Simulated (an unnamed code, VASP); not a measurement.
# ZnO: VASP beside the unnamed code

File INCAR:

```
SYSTEM = ZnO
ALGO = Normal ; EDIFF = 1E-6
ENCUT = 520 ; GGA = CA
ISIF = 2 ; ISMEAR = 0
LASPH = .TRUE. ; LCHARG = .TRUE.
LELF = .TRUE. ; LREAL = .FALSE.
LVHAR = .TRUE. ; LWAVE = .FALSE.
NBANDS = 26 ; NELM = 60
PREC = Accurate ; SIGMA = 0.05
```

File KPOINTS:

```
k-points
0
G
  12 12 6
  0 0 0
```

POSCAR

```
ZnO
1.0
    3.1457972038      0.0000000000      0.0000000000
   -1.5728986019      2.7243402936      0.0000000000
    0.0000000000      0.0000000000      5.2896579982
Zn O
2 2
Direct
    0.3333333333      0.6666666667      0.0018514197
    0.6666666667      0.3333333333      0.5018514197
    0.3333333333      0.6666666667      0.3802485803
    0.6666666667      0.3333333333      0.8802485803
```

Input for the unnamed code:

```yaml
crystal:
  lattice:
    - [3.1457972038, 0.0, 0.0]
    - [-1.5728986019, 2.7243402936, 0.0]
    - [0.0, 0.0, 5.2896579982]
  atoms:
    - { symbol: Zn, position: [0.3333333333, 0.6666666667, 0.0018514197] }
    - { symbol: Zn, position: [0.6666666667, 0.3333333333, 0.5018514197] }
    - { symbol: O, position: [0.3333333333, 0.6666666667, 0.3802485803] }
    - { symbol: O, position: [0.6666666667, 0.3333333333, 0.8802485803] }
basis:
  ecutwfc: 520.0
kpoints:
  mp_grid: { grid: [12, 12, 6] }
hamiltonian:
  xc: lda
  pseudopotentials: { kind: paw, paw: { folder: soft_1 } }
scf:
  occupations: { method: gaussian, width: 0.05 }
output:
  forces: true
  stress: true
  eigenvalues: true
```

Alike in both runs: task single point; functional LDA; k mesh 12 × 12 × 6; occupations gaussian, width 0.05 eV; no spin polarisation.

|  | VASP | unnamed code |
| --- | --- | --- |
| version | VASP 6.6.1 | unnamed code |
| potentials or method | VASP PAW LDA potentials, release 64 (Zn, O), cutoff 520 eV | scalar-relativistic, plane waves, PAW |
| valence electrons in the cell | 36 | 36 |

|  | VASP | unnamed code | unnamed code less VASP |
| --- | --- | --- | --- |
| gap on the k mesh at the Fermi level (eV) | 0.74 | 0.72 | -0.012 |
| least direct gap on the mesh (eV) | 0.74 | 0.72 | -0.012 |
| pressure (GPa) | 1.5 | 0.3 | -1.13 |
| traceless stress, the component that is largest in VASP (GPa) | -6.68 | -6.41 | +0.270 |
| rms of the force components (eV/Å) | 0.210 | 0.194 | -0.0153 |

LDA's correlation is that of Perdew and Zunger in VASP and of Perdew and Wang (1992) in the unnamed code. Atom by atom the forces differ by 0.015 eV/Å (rms over components).

Cost of the runs:

|  | VASP | unnamed code |
| --- | --- | --- |
| wall time | not given | 22 s |
| run on | 1 core | 1 thread |
| processor | AMD EPYC 7R13 | Arm Neoverse N1 |
| launch command | `mpirun -np 1 vasp_std > vasp.out` | `dft run input.yaml --threads 1 --pin off --max-ram 2048MiB --backend cpu --events-out ev --progress --plain --runs-dir out` |

Each time is that of a single run on a shared host, so it is rough. A time includes anything else that the run computed. The unnamed code was a development build.
